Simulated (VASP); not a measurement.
# HfO2 (P-43m) in VASP: single point with PBEsol

Aim: the single point of HfO2 with PBEsol.

All numbers are computed with VASP 6.6.1; they aren't measurements. Logs are shortened: lines on timing, memory, paths and dates and some standing lists are left out, and cuts for length are marked.

## (1) The cell of the first run

It takes space group P-43m (No. 215, cubic). Conventional cell: a = 5.067 Å, b = 5.067 Å, c = 5.067 Å, α = 90.00°, β = 90.00°, γ = 90.00°. Hf (site symmetry -43m) has 8 O at 2.02 to 2.43 Å within 2.7 Å. Hf (site symmetry -42m) has 8 O at 2.13 to 2.26 Å within 2.8 Å. Within 2.8 Å of O (site symmetry 3m) lie 4 Hf at 2.13 to 2.43 Å and 6 O at 2.52 to 2.59 Å. Within 2.7 Å of O (site symmetry 3m) lie 4 Hf at 2.02 to 2.26 Å and 6 O at 2.52 to 2.59 Å.

## (2) Single point, PBEsol

The input, INCAR:

```
SYSTEM = HfO2
PREC     = Accurate       ! precision mode
ENCUT    = 520            ! plane-wave cutoff, eV
EDIFF    = 1E-7           ! SCF threshold, eV
ISMEAR   = 0              ! smearing method
SIGMA    = 0.01           ! smearing width, eV
LREAL    = .FALSE.        ! projectors in reciprocal space
LASPH    = .TRUE.         ! aspherical terms in the spheres
NELM     = 80             ! most SCF steps
ALGO     = Normal         ! electronic algorithm
ISIF     = 2              ! what is computed and relaxed
LWAVE    = .FALSE.        ! write WAVECAR
LCHARG   = .FALSE.        ! write CHGCAR
GGA      = PS             ! functional
NBANDS   = 56             ! bands
```

The input, KPOINTS:

```
regular mesh
0
G
  4 4 4
  0 0 0
```

The input, POSCAR:

```
HfO2
1.0
    5.0674955344      0.0000063506      0.0000063506
    0.0000063506      5.0674955344      0.0000063506
    0.0000063506      0.0000063506      5.0674955344
Hf O
4 8
Direct
   -0.0042227829     -0.0042227829     -0.0042227829
    0.9957826500      0.4957788588      0.4957840754
    0.4957840754      0.9957826500      0.4957788588
    0.4957788588      0.4957840754      0.9957826500
    0.2727504785      0.2727504785      0.2727504785
    0.2254309257      0.2254318257      0.7661375867
    0.2254318257      0.7661375867      0.2254309257
    0.2727400397      0.7188281747      0.7188268169
    0.7661375867      0.2254309257      0.2254318257
    0.7188268169      0.2727400397      0.7188281747
    0.7188281747      0.7188268169      0.2727400397
    0.7661339445      0.7661339445      0.7661339445
```

Potentials or basis: VASP PAW PBE potentials, release 64 (Hf_pv, O).

Started as:

```sh
$ cat potpaw_PBE.64/Hf_pv/POTCAR potpaw_PBE.64/O/POTCAR > POTCAR
$ mpirun -np 1 vasp_std > vasp.out
```

OUTCAR:

```text
SYSTEM = HfO2
   PREC = Accurate
   ENCUT = 520
   EDIFF = 1E-7
   ISMEAR = 0
   LREAL = .FALSE.
   LASPH = .TRUE.
   NELM = 80
   ISIF = 2
   GGA = PS

 ion  position               nearest neighbor table
   1  0.996  0.996  0.996-  12 2.02   7 2.02   9 2.02   6 2.02  10 2.43  11 2.43   8 2.43   5 2.43
                             4 3.58   2 3.58   3 3.58   3 3.58   4 3.58   2 3.58   3 3.58   4 3.58
   2  0.996  0.496  0.496-   5 2.13  10 2.13  11 2.13   8 2.13   9 2.26   6 2.26  12 2.26   7 2.26
                             1 3.58   1 3.58   4 3.58   3 3.58   4 3.58   3 3.58   3 3.58   4 3.58
   3  0.496  0.996  0.496-   5 2.13  11 2.13   8 2.13  10 2.13   7 2.26   9 2.26  12 2.26   6 2.26
                             1 3.58   1 3.58   4 3.58   2 3.58   4 3.58   2 3.58   2 3.58   4 3.58
   4  0.496  0.496  0.996-   5 2.13   8 2.13  10 2.13  11 2.13   6 2.26   7 2.26  12 2.26   9 2.26
                             1 3.58   1 3.58   3 3.58   2 3.58   3 3.58   2 3.58   2 3.58   3 3.58
   5  0.273  0.273  0.273-   2 2.13   3 2.13   4 2.13   1 2.43
   6  0.225  0.225  0.766-   1 2.02   4 2.26   2 2.26   3 2.26
   7  0.225  0.766  0.225-   1 2.02   3 2.26   4 2.26   2 2.26
   8  0.273  0.719  0.719-   4 2.13   3 2.13   2 2.13   1 2.43
   9  0.766  0.225  0.225-   1 2.02   2 2.26   3 2.26   4 2.26
  10  0.719  0.273  0.719-   2 2.13   4 2.13   3 2.13   1 2.43
  11  0.719  0.719  0.273-   3 2.13   2 2.13   4 2.13   1 2.43
  12  0.766  0.766  0.766-   1 2.02   2 2.26   3 2.26   4 2.26

  LATTYP: Found a simple cubic cell.
 ALAT       =     5.0674955344

  Lattice vectors:

 A1 = (   5.0674955344,   0.0000063506,   0.0000063506)
 A2 = (   0.0000063506,   5.0674955344,   0.0000063506)
 A3 = (   0.0000063506,   0.0000063506,   5.0674955344)

Analysis of symmetry for initial positions (statically):
=====================================================================
 Subroutine PRICEL returns:
 Original cell was already a primitive cell.

 Routine SETGRP: Setting up the symmetry group for a
 simple cubic supercell.

 Subroutine GETGRP returns: Found  6 space group operations
 (whereof  6 operations were pure point group operations)
 out of a pool of 48 trial point group operations.

The static configuration has the point symmetry C_3v.

Analysis of symmetry for dynamics (positions and initial velocities):
=====================================================================
 Subroutine PRICEL returns:
 Original cell was already a primitive cell.

 Routine SETGRP: Setting up the symmetry group for a
 simple cubic supercell.

 Subroutine GETGRP returns: Found  6 space group operations
 (whereof  6 operations were pure point group operations)
 out of a pool of 48 trial point group operations.

The dynamic configuration has the point symmetry C_3v.

 Subroutine INISYM returns: Found  6 space group operations
 (whereof  6 operations are pure point group operations),
 and found     1 'primitive' translations

----------------------------------------------------------------------------------------

                                     Primitive cell

  volume of cell :     130.1308

  direct lattice vectors                    reciprocal lattice vectors
     5.067495534  0.000006351  0.000006351     0.197336138 -0.000000247 -0.000000247
     0.000006351  5.067495534  0.000006351    -0.000000247  0.197336138 -0.000000247
     0.000006351  0.000006351  5.067495534    -0.000000247 -0.000000247  0.197336138

  length of vectors
     5.067495534  5.067495534  5.067495534     0.197336138  0.197336138  0.197336138

  position of ions in fractional coordinates (direct lattice)
     0.995777217  0.995777217  0.995777217
     0.995782650  0.495778859  0.495784075
     0.495784075  0.995782650  0.495778859
     0.495778859  0.495784075  0.995782650
     0.272750479  0.272750479  0.272750479
     0.225430926  0.225431826  0.766137587
     0.225431826  0.766137587  0.225430926
     0.272740040  0.718828175  0.718826817
     0.766137587  0.225430926  0.225431826
     0.718826817  0.272740040  0.718828175
     0.718828175  0.718826817  0.272740040
     0.766133944  0.766133944  0.766133944

  ion indices of the primitive-cell ions
   primitive index   ion index
                 1           1
                 2           2
                 3           3
                 4           4
                 5           5
                 6           6
                 7           7
                 8           8
                 9           9
                10          10
                11          11
                12          12

----------------------------------------------------------------------------------------

 KPOINTS: regular mesh

Automatic generation of k-mesh.
 Grid dimensions read from file:
 generate k-points for:    4    4    4

 Generating k-lattice:

  Cartesian coordinates                     Fractional coordinates (reciprocal lattice)
     0.049334035 -0.000000062 -0.000000062     0.250000000 -0.000000000 -0.000000000
    -0.000000062  0.049334035 -0.000000062    -0.000000000  0.250000000 -0.000000000
    -0.000000062 -0.000000062  0.049334035    -0.000000000 -0.000000000  0.250000000

  Length of vectors
     0.049334035  0.049334035  0.049334035

  Shift w.r.t. Gamma in fractional coordinates (k-lattice)
     0.000000000  0.000000000  0.000000000

 Subroutine IBZKPT returns following result:
 ===========================================

 Found     13 irreducible k-points:

 Following reciprocal coordinates:
            Coordinates               Weight
  0.000000  0.000000  0.000000      1.000000
  0.250000 -0.000000 -0.000000      6.000000
  0.500000 -0.000000 -0.000000      3.000000
  0.250000  0.250000 -0.000000      6.000000
 -0.250000  0.250000  0.000000      6.000000
  0.500000  0.250000 -0.000000     12.000000
  0.500000  0.500000 -0.000000      3.000000
  0.250000  0.250000  0.250000      2.000000
 -0.250000  0.250000  0.250000      6.000000
  0.500000  0.250000  0.250000      6.000000
 -0.250000  0.500000  0.250000      6.000000
  0.500000  0.500000  0.250000      6.000000
  0.500000  0.500000  0.500000      1.000000
   k-points           NKPTS =     13   k-points in BZ     NKDIM =     13   number of bands    NBANDS=     56
   number of dos      NEDOS =    301   number of ions     NIONS =     12
   total plane-waves  NPLWV =  64000
   dimension x,y,z NGX =    40 NGY =   40 NGZ =   40
   dimension x,y,z NGXF=    80 NGYF=   80 NGZF=   80
   ions per type =               4   8
   NGX,Y,Z   is equivalent  to a cutoff of  13.12, 13.12, 13.12 a.u.
   NGXF,Y,Z  is equivalent  to a cutoff of  26.25, 26.25, 26.25 a.u.
 SYSTEM =  HfO2
   PREC   = accura    normal or accurate (medium, high low for compatibility)
   ISTART =      0    job   : 0-new  1-cont  2-samecut
   ICHARG =      2    charge: 1-file 2-atom 10-const
   ISPIN  =      1    spin polarized calculation?
   LNONCOLLINEAR =      F non collinear calculations
   LSORBIT =      F    spin-orbit coupling
   LASPH  =      T    aspherical Exc in radial PAW
   ENCUT  =  520.0 eV  38.22 Ry    6.18 a.u.   9.42  9.42  9.42*2*pi/ulx,y,z
   NELM   =     80;   NELMIN=  2; NELMDL= -5     # of ELM steps
   EDIFF  = 0.1E-06   stopping-criterion for ELM
   LREAL  =      F    real-space projection
   EDIFFG = 0.1E-05   stopping-criterion for IOM
   NSW    =      0    number of steps for IOM
   IBRION =     -1    ionic relax: 0-MD 1-quasi-New 2-CG
   NFREE  =      0    steps in history (QN), initial steepest desc. (CG)
   ISIF   =      2    stress and relaxation
   ISYM   =      2    0-nonsym 1-usesym 2-fastsym
   POTIM  = 0.5000    time-step for ionic-motion
   TEBEG  =    0.0;   TEEND  =   0.0 temperature during run
   PSTRESS=    0.0 pullay stress
   NELECT =      88.0000    total number of electrons
   NUPDOWN=      -1.0000    fix difference up-down
   EMIN   =  10.00;   EMAX   =-10.00  energy-range for DOS
   EFERMI =   0.00;   METHOD = LEGACY
   ISMEAR =     0;   SIGMA  =   0.01  broadening in eV -4-tet -1-fermi 0-gaus
   EFERMI_NEDOS =   21; number of points for ismear=-14 and -15
   IALGO  =     38    algorithm
   IMIX   =      4    mixing-type and parameters
     AMIX     =   0.40;   BMIX     =  1.00
     AMIX_MAG =   1.60;   BMIX_MAG =  1.00
  volume/ion in A,a.u.               =      10.84        73.18
  Fermi-wavevector in a.u.,A,eV,Ry     =   1.436952  2.715446 28.093743  2.064832
  Thomas-Fermi vector in A             =   2.556084
   LORBIT       =      0    0 simple, 1 ext, 2 COOP (PROOUT), +10 PAW based schemes
   GGA     = PS    functional components
   LHFCALC =     F    Hartree Fock is set to
   AEXX    =    0.0000 exact exchange contribution
   IVDW    =     0    specifies the selected vdW correction
   LEPSILON=     F    determine dielectric tensor
   LRPA    =     F    only Hartree local field effects (RPA)
 non-spin polarized calculation
 Gauss-broadening in eV      SIGMA  =   0.01
  energy-cutoff  :      520.00
  volume of cell :      130.13
 maximum number of plane-waves:      3544
 NGX is ok and might be reduce to    40
   NGX = 19   NGY = 19   NGZ = 19

 number of electron      88.0000004 magnetization

 Free energy of the ion-electron system (eV)
  ---------------------------------------------------
  ext. energy  EPLUGINS =         0.00000000
  ---------------------------------------------------
  free energy    TOTEN  =      -126.72006220 eV

  energy without entropy =     -126.72006220  energy(sigma->0) =     -126.72006220

 E-fermi :   3.5502     XC(G=0): -12.1067

 val. band max:        3.4796979639   @ k =   0.5000  -0.0000  -0.0000
 cond. band min:       7.8040315703   @ k =   0.0000   0.0000   0.0000
 fundamental gap:      4.3243336064
 Fermi energy:         3.5502162193

 k-point     1 :       0.0000    0.0000    0.0000
  band No.  band energies     occupation
      1     -25.9146      2.00000
      2     -25.9146      2.00000
      3     -25.9146      2.00000
      4     -25.6311      2.00000
      5     -25.6311      2.00000
      6     -25.6311      2.00000
[... 756 lines left out ...]
     55      11.0272      0.00000
     56      11.0940      0.00000

------------------------ aborting loop because EDIFF is reached ----------------------------------------

  FORCE on cell =-STRESS in cart. coord.  units (eV):
  Direction    XX          YY          ZZ          XY          YZ          ZX
  --------------------------------------------------------------------------------------
  -------------------------------------------------------------------------------------
  Total       -2.7679042     -2.7679042     -2.7679042      0.0001132      0.0001132      0.0001132
  in kB      -34.0785823    -34.0785823    -34.0785823      0.0013934      0.0013934      0.0013934
  external PRESSURE =     -34.0785823 kB  Pullay stress =       0.0000000 kB

 VOLUME and BASIS-vectors are now :
 -----------------------------------------------------------------------------
  energy-cutoff  :      520.00
  volume of cell :      130.13
      direct lattice vectors                 reciprocal lattice vectors
     5.067495534  0.000006351  0.000006351     0.197336138 -0.000000247 -0.000000247
     0.000006351  5.067495534  0.000006351    -0.000000247  0.197336138 -0.000000247
     0.000006351  0.000006351  5.067495534    -0.000000247 -0.000000247  0.197336138

 POSITION                                       TOTAL-FORCE (eV/Angst)
 -----------------------------------------------------------------------------------
      5.04611      5.04611      5.04611         0.000287      0.000287      0.000287
      5.04613      2.51237      2.51239         0.000127      0.000114      0.000114
      2.51239      5.04613      2.51237         0.000114      0.000127      0.000114
      2.51237      2.51239      5.04613         0.000114      0.000114      0.000127
      1.38217      1.38217      1.38217         0.007722      0.007722      0.007722
      1.14238      1.14238      3.88240        -0.005218     -0.005218      0.005164
      1.14238      3.88240      1.14238        -0.005218      0.005164     -0.005218
      1.38212      3.64266      3.64266         0.007648     -0.007792     -0.007792
      3.88240      1.14238      1.14238         0.005164     -0.005218     -0.005218
      3.64266      1.38212      3.64266        -0.007792      0.007648     -0.007792
      3.64266      3.64266      1.38212        -0.007792     -0.007792      0.007648
      3.88239      3.88239      3.88239         0.004844      0.004844      0.004844
 -----------------------------------------------------------------------------------
    total drift:                               -0.000318     -0.000318     -0.000319

  FREE ENERGIE OF THE ION-ELECTRON SYSTEM (eV)
  ---------------------------------------------------
  free  energy   TOTEN  =      -126.7200622023 eV

  energy  without entropy=     -126.7200622023  energy(sigma->0) =     -126.72006220
```

Wall time 1.8 min (1 thread of Intel Xeon Platinum 8259CL at 2.50GHz (Skylake/Cascade Lake), shared host); peak memory 0.27 GiB.

What came out:

* Free energy: -126.7201 eV
* Pressure: -3.4 GPa
* Largest force: 0.013 eV/Å
* Band gap on the k mesh: 4.32 eV (least direct gap 4.37 eV)

Forces in eV/Å, atoms in the order of the input:
```
Hf   0.000  0.000  0.000
Hf   0.000  0.000  0.000
Hf   0.000  0.000  0.000
Hf   0.000  0.000  0.000
O    0.008  0.008  0.008
O   -0.005 -0.005  0.005
O   -0.005  0.005 -0.005
O    0.008 -0.008 -0.008
O    0.005 -0.005 -0.005
O   -0.008  0.008 -0.008
O   -0.008 -0.008  0.008
O    0.005  0.005  0.005
```

Levels at points of the mesh, in eV from the valence-band top:
| k point | band 41 | band 42 | band 43 | band 44 | band 45 | band 46 | band 47 | band 48 |
| --- | --- | --- | --- | --- | --- | --- | --- | --- |
| (0.00, 0.00, 0.00) | -0.16 | -0.04 | -0.04 | -0.04 | 4.32 | 4.32 | 5.21 | 5.21 |
| (0.50, 0.00, 0.00) | -0.02 | -0.02 | 0.00 | 0.00 | 5.01 | 5.10 | 5.43 | 5.64 |
| (0.50, 0.50, 0.00) | -0.39 | -0.33 | -0.20 | -0.20 | 4.81 | 4.81 | 5.28 | 5.45 |
| (0.50, 0.50, 0.50) | -1.22 | -1.04 | -1.04 | -1.04 | 5.09 | 5.09 | 5.09 | 5.28 |

Caveat: the cell stands under tension; the PAW data sets were made with another functional, which shifts forces and pressure a little; spin-orbit coupling is left out, which moves the levels of the heavy elements.
